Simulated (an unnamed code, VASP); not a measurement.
# Al: VASP beside the unnamed code

INCAR

```
SYSTEM = Al
PREC = Accurate ; ENCUT = 600
EDIFF = 1E-6 ; ISMEAR = 0
SIGMA = 0.1 ; LREAL = .FALSE.
LASPH = .TRUE. ; NELM = 80
ALGO = Normal ; ISIF = 3
LWAVE = .FALSE. ; LCHARG = .FALSE.
GGA = PE ; IBRION = 2
NSW = 90 ; EDIFFG = -0.025
```

KPOINTS

```
regular mesh
0
G
  10 10 10
  0 0 0
```

File POSCAR:

```
Al
1.0
    3.9115162607      0.0000000000      0.0000000000
    0.0000000000      3.9115162607      0.0000000000
    0.0000000000      0.0000000000      3.9115162607
Al
3
Direct
    0.5000000000      0.5000000000      0.0000000000
    0.5000000000      0.0000000000      0.5000000000
    0.0000000000      0.5000000000      0.5000000000
```

Input for the unnamed code:

```yaml
crystal:
  lattice:
    - [3.9115162607, 0.0, 0.0]
    - [0.0, 3.9115162607, 0.0]
    - [0.0, 0.0, 3.9115162607]
  atoms:
    - { symbol: Al, position: [0.5, 0.5, 0.0] }
    - { symbol: Al, position: [0.5, 0.0, 0.5] }
    - { symbol: Al, position: [0.0, 0.5, 0.5] }
basis:
  ecutwfc: 420
kpoints:
  mp_grid: { grid: [10, 10, 10] }
hamiltonian:
  xc: pbe
scf:
  occupations: { method: gaussian, width: 0.1 }
output:
  forces: true
  stress: true
  eigenvalues: true
relax:
  adjacent_minimum: "off"
  f_tol: 0.025
  max_steps: 70
  cell: { stress_tol: 0.12 }
```

Alike in both runs: task relaxation of cell and atoms; functional PBE; k mesh 10 × 10 × 10; occupations gaussian, width 0.1 eV; no spin polarisation.

|  | VASP | unnamed code |
| --- | --- | --- |
| version | VASP 6.6.1 | unnamed code |
| potentials or method | VASP PAW PBE potentials, release 64 (Al), cutoff 600 eV | scalar-relativistic, plane waves, PAW |
| valence electrons in the cell | 9 | 9 |

The unnamed code gave:

- gap on the k mesh at the Fermi level, each at its own relaxed structure (eV): none
- relaxed volume (Å³/atom): 20.00
- relaxed cell length with the largest relative difference (Å): 3.915

What did VASP give for the same quantities?

gap on the k mesh at the Fermi level, each at its own relaxed structure (eV): none; relaxed volume (Å³/atom): 19.95; relaxed cell length with the largest relative difference (Å): 3.912.

A gap of «none» marks a metal or a gap that the smearing closes.

Noted on VASP's run: the relaxation stopped at its first step, so nothing moved.

Run times:

|  | VASP | unnamed code |
| --- | --- | --- |
| wall time | not given | 2.3 s |
| run on | 1 core | 2 threads |
| processor | Intel Xeon 8259CL | Intel Xeon Platinum 8488C (Sapphire Rapids) |
| launch command | `mpirun -np 1 vasp_std > vasp.out` | `dft run input.yaml --threads 2 --pin off --max-ram 5120MiB --backend cpu --events-out ev --progress --plain --runs-dir out` |

Each time is that of a single run on a host shared with other jobs, which can slow it. The unnamed code's time covers its whole relaxation, of 3 steps. The unnamed code was a development build. These times show the scale of the cost.
